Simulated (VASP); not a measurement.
ScAl3As4, 8 atoms in the cell. The structure is monoclinic, space group Pm (No. 6). The conventional cell has a = 5.293 Å, b = 3.798 Å, c = 7.679 Å, α = 90.00°, β = 90.27°, γ = 90.00°. Within 3.5 Å of Sc (site symmetry m) lie 6 As at 2.66 to 2.77 Å. Al (site symmetry m) has 6 As at 2.63 to 2.66 Å and 10 Al at 3.64 to 3.95 Å and 2 Sc at 3.84 Å within 4.0 Å. Within 4.0 Å of Al (site symmetry m) lie 6 As at 2.65 to 2.75 Å and 8 Al at 3.64 to 3.87 Å and 4 Sc at 3.94 Å. Within 3.5 Å of Al (site symmetry m) lie 6 As at 2.67 to 2.73 Å. As (site symmetry m) has 2 Sc at 2.66 Å and 4 Al at 2.67 to 2.75 Å within 3.5 Å. Within 3.9 Å of As (site symmetry m) lie 6 Al at 2.65 to 2.73 Å and 12 As at 3.61 to 3.86 Å. Within 3.5 Å of As (site symmetry m) lie 4 Al at 2.64 to 2.66 Å and 2 Sc at 2.77 Å. Within 3.8 Å of As (site symmetry m) lie 4 Al at 2.63 to 2.68 Å and 2 Sc at 2.77 Å and 7 As at 3.61 to 3.80 Å. The cell was generated, and may not be a known phase.

| Quantity | Value |
| --- | --- |
| Program | VASP 6.6.1 |
| Task | single point |
| Functional | PBE |
| Potentials or basis | VASP PAW PBE potentials, release 64 (Sc_sv, Al, As) |
| Cutoff | 500 eV |
| k mesh | 3 × 4 × 2 |
| Occupations | gaussian, width 0.2 eV |
| Spin | no spin polarisation |
| Dipole correction | no |
| Further INCAR settings | ALGO = Normal; EDIFF = 1e-06; NBANDS = 30 |

Potentials or basis: VASP PAW PBE potentials, release 64 (Sc_sv, Al, As).

Launch:

```sh
$ cat potpaw_PBE.64/Sc_sv/POTCAR potpaw_PBE.64/Al/POTCAR potpaw_PBE.64/As/POTCAR > POTCAR
$ mpirun -np 1 vasp_std > vasp.out
```

Hardware: 1 thread of Intel Xeon 8481C (shared host).

Problem. Estimate the wall time of this run.

Solution. Wall time 84 s on 1 thread of Intel Xeon 8481C, with other jobs on the host, peak memory 0.25 GiB. Counts: scf iterations 14, k points 12.
